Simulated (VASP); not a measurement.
Set up this calculation in VASP 6.6.1, as the native input.

* Task: single point
* Functional: PBE
* Dispersion: D3(BJ)
* Potentials or basis: VASP PAW PBE potentials, release 64 (Pt, S)
* Cutoff: 400 eV
* k mesh: 15 × 15 × 1
* Occupations: gaussian, width 0.1 eV
* Spin: no spin polarisation
* Dipole correction: yes
* Further INCAR settings: ALGO = Normal; EDIFF = 1e-06; NBANDS = 18; NELMDL = -8

The structure of PtS2 lies in POSCAR:

```
PtS2
1.0
    3.5430000000      0.0000000000      0.0000000000
   -1.7715000000      3.0683280056      0.0000000000
    0.0000000000      0.0000000000     32.0000000000
Pt S
1 2
Direct
    0.0000000000      0.0000000000      0.5000000000
    0.3333333333      0.6666666667      0.5452500000
    0.3333333333      0.6666666667      0.4547500000
```

The input as run:

INCAR

```
  PREC = Accurate
  ENCUT = 400
  EDIFF = 1E-6
  ISMEAR = 0
  SIGMA = 0.1
  LREAL = F
  LASPH = T
  NELM = 120
  ALGO = Normal
  ISIF = 2
  LWAVE = F
  LCHARG = T
  LDIPOL = T
  IDIPOL = 3
  DIPOL = 0.5 0.5 0.500
  GGA = PE
  IVDW = 12
  LELF = T
  LVHAR = T
  LVACPOTAV = T
  NBANDS = 18
  GGA_COMPAT = F
  NELMDL = -8
```

KPOINTS

```
Automatic mesh
0
Gamma
  15 15 1
```

Potentials or basis: VASP PAW PBE potentials, release 64 (Pt, S).

The run is started by

```console
$ cat potpaw_PBE.64/Pt/POTCAR potpaw_PBE.64/S/POTCAR > POTCAR
$ mpirun -np 1 vasp_std > vasp.out
```

Results of the run:

The largest force is 1.028 eV/Å. The band gap on the k mesh is zero (bands 11 and 12 overlap by 0.57 eV) and the dispersion energy per atom is -0.263 eV.

Caveat: spin-orbit coupling is left out, which moves the levels of the heavy elements.

It took 3.1 min on 1 thread of Intel Xeon 8481C (shared host), peak memory 0.4 GiB.
